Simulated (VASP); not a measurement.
# SnO (Pmn2_1) in VASP: a series of runs

The runs below take SnO through single point, with PBE+D3(BJ).

Everything below comes from runs of VASP 6.6.1. Logs are shortened: lines on timing, memory, paths and dates and some standing lists are left out, and cuts for length are marked.

## 1. The cell of the first run

Symmetry: Pmn2_1, No. 31, orthorhombic system. Conventional cell: a = 3.724 Å, b = 5.638 Å, c = 3.855 Å, α = 90.00°, β = 90.00°, γ = 90.00°. Sn (site symmetry m) has 3 O at 2.12 to 2.30 Å within 2.8 Å. O (site symmetry m) has 3 Sn at 2.12 to 2.30 Å within 2.8 Å.

## 2. Single point, PBE+D3(BJ) (20.23 Å³/atom)

INCAR

```
SYSTEM = SnO
ALGO = Normal ; EDIFF = 1E-6
ENCUT = 520 ; GGA = PE
ISIF = 2 ; ISMEAR = 0
IVDW = 12 ; LASPH = .TRUE.
LCHARG = .TRUE. ; LELF = .TRUE.
LREAL = .FALSE. ; LVHAR = .TRUE.
LWAVE = .FALSE. ; NBANDS = 28
NELM = 60 ; PREC = Accurate
SIGMA = 0.05
```

KPOINTS

```
k-points
0
G
  10 6 8
  0 0 0
```

POSCAR

```
SnO
1.0
    3.7238177557      0.0000000000      0.0000000000
    0.0000000000      5.6380132222      0.0000000000
    0.0000000000      0.0000000000      3.8550252641
Sn O
2 2
Direct
    0.0000000000      0.2345104856      0.5269946555
    0.5000000000      0.7654895144      0.0269946555
    0.0000000000      0.8836051479      0.7230063445
    0.5000000000      0.1163948521      0.2230063445
```

Potentials or basis: VASP PAW PBE potentials, release 64 (Sn_d, O).

Launch:

```console
$ cat potpaw_PBE.64/Sn_d/POTCAR potpaw_PBE.64/O/POTCAR > POTCAR
$ mpirun -np 1 vasp_std > vasp.out
```

OUTCAR:

```text
SYSTEM = SnO
   EDIFF = 1E-6
   ENCUT = 520
   GGA = PE
   ISIF = 2
   ISMEAR = 0
   IVDW = 12
   LASPH = .TRUE.
   LREAL = .FALSE.
   NELM = 60
   PREC = Accurate
 IVDW          = 12

 ion  position               nearest neighbor table
   1  0.000  0.235  0.527-   3 2.12   4 2.30   4 2.30
   2  0.500  0.765  0.027-   4 2.12   3 2.30   3 2.30
   3  0.000  0.884  0.723-   1 2.12   2 2.30   2 2.30
   4  0.500  0.116  0.223-   2 2.12   1 2.30   1 2.30

  LATTYP: Found a simple orthorhombic cell.
 ALAT       =     3.7238177557
 B/A-ratio  =     1.0352346750
 C/A-ratio  =     1.5140411245

  Lattice vectors:

 A1 = (  -3.7238177557,   0.0000000000,   0.0000000000)
 A2 = (   0.0000000000,   0.0000000000,   3.8550252641)
 A3 = (   0.0000000000,   5.6380132222,   0.0000000000)

Analysis of symmetry for initial positions (statically):
=====================================================================
 Subroutine PRICEL returns:
 Original cell was already a primitive cell.

 Routine SETGRP: Setting up the symmetry group for a
 simple orthorhombic supercell.

 Subroutine GETGRP returns: Found  4 space group operations
 (whereof  2 operations were pure point group operations)
 out of a pool of  8 trial point group operations.

The static configuration has the point symmetry C_1h.
 The point group associated with its full space group is C_2v.

Analysis of symmetry for dynamics (positions and initial velocities):
=====================================================================
 Subroutine PRICEL returns:
 Original cell was already a primitive cell.

 Routine SETGRP: Setting up the symmetry group for a
 simple orthorhombic supercell.

 Subroutine GETGRP returns: Found  4 space group operations
 (whereof  2 operations were pure point group operations)
 out of a pool of  8 trial point group operations.

The dynamic configuration has the point symmetry C_1h.
 The point group associated with its full space group is C_2v.

 Subroutine INISYM returns: Found  4 space group operations
 (whereof  2 operations are pure point group operations),
 and found     1 'primitive' translations

----------------------------------------------------------------------------------------

                                     Primitive cell

  volume of cell :      80.9360

  direct lattice vectors                    reciprocal lattice vectors
     3.723817756  0.000000000  0.000000000     0.268541606  0.000000000  0.000000000
     0.000000000  5.638013222  0.000000000     0.000000000  0.177367445  0.000000000
     0.000000000  0.000000000  3.855025264     0.000000000  0.000000000  0.259401672

  length of vectors
     3.723817756  5.638013222  3.855025264     0.268541606  0.177367445  0.259401672

  position of ions in fractional coordinates (direct lattice)
     0.000000000  0.234510486  0.526994655
     0.500000000  0.765489514  0.026994655
     0.000000000  0.883605148  0.723006344
     0.500000000  0.116394852  0.223006344

  ion indices of the primitive-cell ions
   primitive index   ion index
                 1           1
                 2           2
                 3           3
                 4           4

----------------------------------------------------------------------------------------

 KPOINTS: k-points

Automatic generation of k-mesh.
 Grid dimensions read from file:
 generate k-points for:   10    6    8

 Generating k-lattice:

  Cartesian coordinates                     Fractional coordinates (reciprocal lattice)
     0.026854161  0.000000000  0.000000000     0.100000000  0.000000000  0.000000000
     0.000000000  0.029561241  0.000000000     0.000000000  0.166666667  0.000000000
     0.000000000  0.000000000  0.032425209     0.000000000  0.000000000  0.125000000

  Length of vectors
     0.026854161  0.029561241  0.032425209

  Shift w.r.t. Gamma in fractional coordinates (k-lattice)
     0.000000000  0.000000000  0.000000000

 Subroutine IBZKPT returns following result:
 ===========================================

 Found    120 irreducible k-points:

 Following reciprocal coordinates:
            Coordinates               Weight
  0.000000  0.000000  0.000000      1.000000
  0.100000  0.000000  0.000000      2.000000
  0.200000  0.000000  0.000000      2.000000
  0.300000  0.000000  0.000000      2.000000
  0.400000  0.000000  0.000000      2.000000
  0.500000  0.000000  0.000000      1.000000
[... 16 lines left out ...]
  0.400000  0.500000  0.000000      2.000000
  0.500000  0.500000  0.000000      1.000000
 [... further k-points ...]
   k-points           NKPTS =    120   k-points in BZ     NKDIM =    120   number of bands    NBANDS=     28
   number of dos      NEDOS =    301   number of ions     NIONS =      4
   total plane-waves  NPLWV =  35280
   dimension x,y,z NGX =    28 NGY =   42 NGZ =   30
   dimension x,y,z NGXF=    56 NGYF=   84 NGZF=   60
   ions per type =               2   2
   NGX,Y,Z   is equivalent  to a cutoff of  12.50, 12.38, 12.94 a.u.
   NGXF,Y,Z  is equivalent  to a cutoff of  25.00, 24.77, 25.87 a.u.
 SYSTEM =  SnO
   PREC   = accura    normal or accurate (medium, high low for compatibility)
   ISTART =      0    job   : 0-new  1-cont  2-samecut
   ICHARG =      2    charge: 1-file 2-atom 10-const
   ISPIN  =      1    spin polarized calculation?
   LNONCOLLINEAR =      F non collinear calculations
   LSORBIT =      F    spin-orbit coupling
   LASPH  =      T    aspherical Exc in radial PAW
   ENCUT  =  520.0 eV  38.22 Ry    6.18 a.u.   6.92 10.48  7.17*2*pi/ulx,y,z
   NELM   =     60;   NELMIN=  2; NELMDL= -5     # of ELM steps
   EDIFF  = 0.1E-05   stopping-criterion for ELM
   LREAL  =      F    real-space projection
   EDIFFG = 0.1E-04   stopping-criterion for IOM
   NSW    =      0    number of steps for IOM
   IBRION =     -1    ionic relax: 0-MD 1-quasi-New 2-CG
   NFREE  =      0    steps in history (QN), initial steepest desc. (CG)
   ISIF   =      2    stress and relaxation
   ISYM   =      2    0-nonsym 1-usesym 2-fastsym
   POTIM  = 0.5000    time-step for ionic-motion
   TEBEG  =    0.0;   TEEND  =   0.0 temperature during run
   PSTRESS=    0.0 pullay stress
   NELECT =      40.0000    total number of electrons
   NUPDOWN=      -1.0000    fix difference up-down
   EMIN   =  10.00;   EMAX   =-10.00  energy-range for DOS
   EFERMI =   0.00;   METHOD = LEGACY
   ISMEAR =     0;   SIGMA  =   0.05  broadening in eV -4-tet -1-fermi 0-gaus
   EFERMI_NEDOS =   21; number of points for ismear=-14 and -15
   IALGO  =     38    algorithm
   IMIX   =      4    mixing-type and parameters
     AMIX     =   0.40;   BMIX     =  1.00
     AMIX_MAG =   1.60;   BMIX_MAG =  1.00
  volume/ion in A,a.u.               =      20.23       136.55
  Fermi-wavevector in a.u.,A,eV,Ry     =   1.294338  2.445943 22.793976  1.675310
  Thomas-Fermi vector in A             =   2.425927
   LORBIT       =      0    0 simple, 1 ext, 2 COOP (PROOUT), +10 PAW based schemes
   GGA     = PE    functional components
   LHFCALC =     F    Hartree Fock is set to
   AEXX    =    0.0000 exact exchange contribution
   IVDW    =    12    specifies the selected vdW correction
   LEPSILON=     F    determine dielectric tensor
   LRPA    =     F    only Hartree local field effects (RPA)
 non-spin polarized calculation
 Gauss-broadening in eV      SIGMA  =   0.05
  energy-cutoff  :      520.00
  volume of cell :       80.94
 maximum number of plane-waves:      2204
 NGX is ok and might be reduce to    28

 number of electron      39.9999998 magnetization

 Free energy of the ion-electron system (eV)
  ---------------------------------------------------
  ext. energy  EPLUGINS =         0.00000000
  ---------------------------------------------------
  free energy    TOTEN  =       -22.18728025 eV

  energy without entropy =      -22.18728025  energy(sigma->0) =      -22.18728025

 E-fermi :   5.0943     XC(G=0):  -9.5811

 val. band max:        4.7904573526   @ k =   0.0000   0.0000   0.0000
 cond. band min:       6.0643729248   @ k =   0.0000   0.5000   0.3750
 fundamental gap:      1.2739155722
 Fermi energy:         5.0943191573

 k-point     1 :       0.0000    0.0000    0.0000
  band No.  band energies     occupation
      1     -16.2958      2.00000
      2     -16.1139      2.00000
      3     -16.1127      2.00000
      4     -16.0704      2.00000
      5     -16.0480      2.00000
      6     -16.0151      2.00000
[... 20 lines left out ...]
     27      13.8288      0.00000
     28      14.1048      0.00000

 k-point     2 :       0.1000    0.0000    0.0000
  band No.  band energies     occupation
      1     -16.2934      2.00000
      2     -16.1152      2.00000
      3     -16.1112      2.00000
      4     -16.0769      2.00000
      5     -16.0479      2.00000
      6     -16.0141      2.00000
[... 20 lines left out ...]
     27      13.9182      0.00000
     28      14.5249      0.00000

 k-point     3 :       0.2000    0.0000    0.0000
  band No.  band energies     occupation
      1     -16.2876      2.00000
      2     -16.1364      2.00000
      3     -16.1031      2.00000
      4     -16.0799      2.00000
      5     -16.0467      2.00000
      6     -16.0133      2.00000
[... 20 lines left out ...]
     27      13.6967      0.00000
     28      15.1570      0.00000

 k-point     4 :       0.3000    0.0000    0.0000
  band No.  band energies     occupation
      1     -16.2801      2.00000
      2     -16.1759      2.00000
      3     -16.0918      2.00000
      4     -16.0748      2.00000
      5     -16.0426      2.00000
      6     -16.0149      2.00000
[... 578 lines left out ...]
     27      13.7612      0.00000
     28      14.5595      0.00000

 k-point    23 :       0.4000    0.5000    0.0000
  band No.  band energies     occupation
      1     -16.2728      2.00000
      2     -16.2220      2.00000
      3     -16.0792      2.00000
      4     -16.0732      2.00000
      5     -16.0287      2.00000
      6     -16.0170      2.00000
[... 20 lines left out ...]
     27      13.3063      0.00000
     28      14.1344      0.00000

 k-point    24 :       0.5000    0.5000    0.0000
  band No.  band energies     occupation
      1     -16.2540      2.00000
      2     -16.2540      2.00000
      3     -16.0737      2.00000
      4     -16.0737      2.00000
      5     -16.0217      2.00000
      6     -16.0217      2.00000
[... 20 lines left out ...]
     27      13.6417      0.00000
     28      13.6417      0.00000

 [... further k-points ...]

------------------------ aborting loop because EDIFF is reached ----------------------------------------

 Edisp (eV)   -0.82128

 E8    (eV) :    -0.3588

  FORCE on cell =-STRESS in cart. coord.  units (eV):
  Direction    XX          YY          ZZ          XY          YZ          ZX
  --------------------------------------------------------------------------------------
  -------------------------------------------------------------------------------------
  Total      -5.29607    -1.09184    -1.95202     0.00000     0.00000     0.00000
  in kB    -104.83895   -21.61362   -38.64141     0.00000     0.00000     0.00000
  external pressure =      -55.03 kB  Pullay stress =        0.00 kB

 VOLUME and BASIS-vectors are now :
 -----------------------------------------------------------------------------
  energy-cutoff  :      520.00
  volume of cell :       80.94
      direct lattice vectors                 reciprocal lattice vectors
     3.723817756  0.000000000  0.000000000     0.268541606  0.000000000  0.000000000
     0.000000000  5.638013222  0.000000000     0.000000000  0.177367445  0.000000000
     0.000000000  0.000000000  3.855025264     0.000000000  0.000000000  0.259401672

 POSITION                                       TOTAL-FORCE (eV/Angst)
 -----------------------------------------------------------------------------------
      0.00000      1.32217      2.03158         0.000000     -0.550151     -0.392938
      1.86191      4.31584      0.10407         0.000000      0.550151     -0.392938
      0.00000      4.98178      2.78721         0.000000     -0.210532      0.392938
      1.86191      0.65624      0.85970         0.000000      0.210532      0.392938
 -----------------------------------------------------------------------------------
    total drift:                                0.000000      0.000000     -0.000773

  FREE ENERGIE OF THE ION-ELECTRON SYSTEM (eV)
  ---------------------------------------------------
  free  energy   TOTEN  =       -23.0085613921 eV

  energy  without entropy=      -23.0085613921  energy(sigma->0) =      -23.00856139
```

It took 2.1 min on 1 thread of Intel Xeon Platinum 8559C (Emerald Rapids), shared host; peak memory 0.34 GiB.

Results:

- Free energy: -23.0086 eV
- Pressure: -5.5 GPa
- Largest force: 0.676 eV/Å
- Band gap on the k mesh: 1.27 eV (least direct gap 2.26 eV)
- Dispersion energy per atom: -0.205 eV

Forces on the atoms (eV/Å):
```
Sn   0.000 -0.550 -0.393
Sn   0.000  0.550 -0.393
O    0.000 -0.211  0.393
O    0.000  0.211  0.393
```

Levels at points of the mesh, in eV from the valence-band top:
```csv
k point,band 18,band 19,band 20,band 21,band 22,band 23
"(0.00, 0.00, 0.00)",-2.37,-1.65,0.00,3.15,3.21,6.15
"(0.50, 0.00, 0.00)",-2.24,-1.37,-1.37,2.86,2.86,5.73
"(0.00, 0.50, 0.00)",-2.43,-1.43,-1.25,4.09,4.20,4.30
"(0.50, 0.50, 0.00)",-2.27,-1.15,-1.15,2.05,2.05,6.06
"(0.00, 0.00, 0.50)",-3.06,-1.37,-1.37,1.87,1.87,5.60
"(0.50, 0.00, 0.50)",-3.05,-1.31,-1.31,2.11,2.11,4.28
"(0.00, 0.50, 0.50)",-2.70,-1.28,-1.28,1.65,1.65,5.74
"(0.50, 0.50, 0.50)",-3.29,-0.51,-0.51,2.15,2.15,4.23
```

Caveat: the stress differs along the axes, from -10 to -2 GPa; spin-orbit coupling is left out, which moves the levels of the heavy elements. A k mesh can miss the band edges.

## 3. Single point, PBE+D3(BJ) (20.23 Å³/atom)

INCAR

```
SYSTEM = SnO
PREC = Accurate
ENCUT = 520
EDIFF = 1E-6
ISMEAR = 0
SIGMA = 0.05
LREAL = .False.
LASPH = .True.
NELM = 60
ALGO = Normal
ISIF = 2
LWAVE = .False.
LCHARG = .False.
GGA = PE
IVDW = 12
NBANDS = 28
```

KPOINTS

```
Automatic mesh
0
Gamma
  10 6 8
  0 0 0
```

POSCAR

```
SnO
1.0
    3.4344652281      0.0000000000      0.0000000000
    0.0000000000      5.8707114818      0.0000000000
    0.0000000000      0.0000000000      4.0141340910
Sn O
2 2
Direct
    0.0000000000      0.2345104856      0.5269946555
    0.5000000000      0.7654895144      0.0269946555
    0.0000000000      0.8836051479      0.7230063445
    0.5000000000      0.1163948521      0.2230063445
```

Potentials or basis: VASP PAW PBE potentials, release 64 (Sn_d, O).

Launch:

```console
$ cat potpaw_PBE.64/Sn_d/POTCAR potpaw_PBE.64/O/POTCAR > POTCAR
$ mpirun -np 1 vasp_std > vasp.out
```

Wall time 2.3 min (1 thread of Intel Xeon Platinum 8559C (Emerald Rapids), shared host); peak memory 0.35 GiB.

The run converged. Its results:

| Item | Value |
| --- | --- |
| Free energy | -23.1880 eV |
| Pressure | -5.3 GPa |
| Largest force | 0.911 eV/Å |
| Band gap on the k mesh | 1.37 eV (least direct gap 2.01 eV) |
| Dispersion energy per atom | -0.205 eV |

Forces on the atoms (eV/Å):
```
Sn   0.000 -0.871 -0.269
Sn   0.000  0.871 -0.269
O    0.000  0.075  0.269
O    0.000 -0.075  0.269
```

Stress tensor (GPa, compression positive):
```
-5.85  0.00  0.00
 0.00 -5.69  0.00
 0.00  0.00 -4.27
```

Levels at points of the mesh, in eV from the valence-band top:
```
           k point  band 18  band 19  band 20  band 21  band 22  band 23
(0.00, 0.00, 0.00)    -2.24    -1.75     0.00     3.13     3.28     5.94
(0.50, 0.00, 0.00)    -2.20    -1.15    -1.15     2.54     2.54     5.47
(0.00, 0.50, 0.00)    -2.27    -1.42    -1.20     3.35     4.27     4.93
(0.50, 0.50, 0.00)    -2.22    -0.94    -0.94     1.90     1.90     6.12
(0.00, 0.00, 0.50)    -2.75    -1.24    -1.24     2.46     2.46     5.25
(0.50, 0.00, 0.50)    -3.10    -1.11    -1.11     2.28     2.28     4.54
(0.00, 0.50, 0.50)    -2.55    -1.32    -1.32     1.91     1.91     5.76
(0.50, 0.50, 0.50)    -3.33    -0.47    -0.47     2.50     2.50     4.06
```

Caveat: the cell stands under tension; spin-orbit coupling is left out, which moves the levels of the heavy elements.

## 4. Single point, PBE+D3(BJ) (20.98 Å³/atom)

This run uses another cell than the first one, of 20.98 Å³/atom.

INCAR

```
ALGO = Normal
EDIFF = 1E-6
ENCUT = 520
GGA = PE
ISIF = 2
ISMEAR = 0
IVDW = 12
LASPH = T
LCHARG = F
LREAL = F
LWAVE = F
NBANDS = 28
NELM = 60
PREC = Accurate
SIGMA = 0.05
```

KPOINTS

```
k-points
0
Gamma
  10 6 8
```

POSCAR

```
SnO
1.0
    3.3385033525      0.0000000000      0.0000000000
    0.0000000000      6.0638389295      0.0000000000
    0.0000000000      0.0000000000      4.1461861386
Sn O
2 2
Direct
    0.0000000000      0.2345104856      0.5269946555
    0.5000000000      0.7654895144      0.0269946555
    0.0000000000      0.8836051479      0.7230063445
    0.5000000000      0.1163948521      0.2230063445
```

Launch:

```console
$ cat potpaw_PBE.64/Sn_d/POTCAR potpaw_PBE.64/O/POTCAR > POTCAR
$ mpirun -np 1 vasp_std > vasp.out
```

Wall time 2.3 min (1 thread of Intel Xeon Platinum 8559C (Emerald Rapids), shared host); peak memory 0.36 GiB.

The run converged. Its results:

| Item | Value |
| --- | --- |
| Free energy | -23.0573 eV |
| Pressure | -6.7 GPa |
| Largest force | 1.423 eV/Å |
| Band gap on the k mesh | 1.48 eV (least direct gap 1.94 eV) |
| Dispersion energy per atom | -0.198 eV |

Forces on the atoms (eV/Å):
```
Sn   0.000 -1.364 -0.405
Sn   0.000  1.364 -0.405
O    0.000  0.140  0.405
O    0.000 -0.140  0.405
```

Stress tensor (GPa, compression positive):
```
-4.83  0.00  0.00
 0.00 -9.12  0.00
 0.00  0.00 -6.13
```

Levels at points of the mesh, in eV from the valence-band top:
```tsv
k point	band 18	band 19	band 20	band 21	band 22	band 23
(0.00, 0.00, 0.00)	-1.83	-1.54	0.00	3.13	3.31	5.88
(0.50, 0.00, 0.00)	-1.86	-0.90	-0.90	2.45	2.45	5.36
(0.00, 0.50, 0.00)	-1.85	-1.19	-0.97	3.03	4.34	5.10
(0.50, 0.50, 0.00)	-1.88	-0.69	-0.69	1.87	1.87	6.03
(0.00, 0.00, 0.50)	-2.25	-1.02	-1.02	2.80	2.80	5.05
(0.50, 0.00, 0.50)	-2.78	-0.86	-0.86	2.42	2.42	4.66
(0.00, 0.50, 0.50)	-2.25	-1.18	-1.18	2.07	2.07	5.83
(0.50, 0.50, 0.50)	-2.97	-0.32	-0.32	2.69	2.69	4.05
```

Caveat: the cell stands under tension; spin-orbit coupling is left out, which moves the levels of the heavy elements; forces of over 1 eV/Å act on the atoms, so gaps and moduli don't describe the material at rest.

## 5. Overview

```csv
cell,gap on the mesh (eV),pressure (GPa),largest force (eV/Å)
"a = 3.724, b = 5.638, c = 3.855 Å, 4 atoms",1.27,-5.5,0.68
"a = 3.434, b = 5.871, c = 4.014 Å, 4 atoms",1.37,-5.3,0.91
"a = 3.339, b = 6.064, c = 4.146 Å, 4 atoms",1.48,-6.7,1.42
```

Alike in all rows: task single point; level PBE+D3(BJ); potentials or basis VASP PAW PBE potentials, release 64 (Sn_d, O); no spin polarisation; k mesh 10 × 6 × 8; cutoff (eV) 520; smearing gaussian 0.05 eV.

Caveats: spin-orbit coupling is left out, which moves the levels of the heavy elements; the cell stands under tension (at least some runs); the stress differs along the axes, from -10 to -2 GPa (at least some runs); forces of over 1 eV/Å act on the atoms, so gaps and moduli don't describe the material at rest (at least some runs).

Total energies depend on the potentials used, so only differences within one code and one set of settings carry meaning.
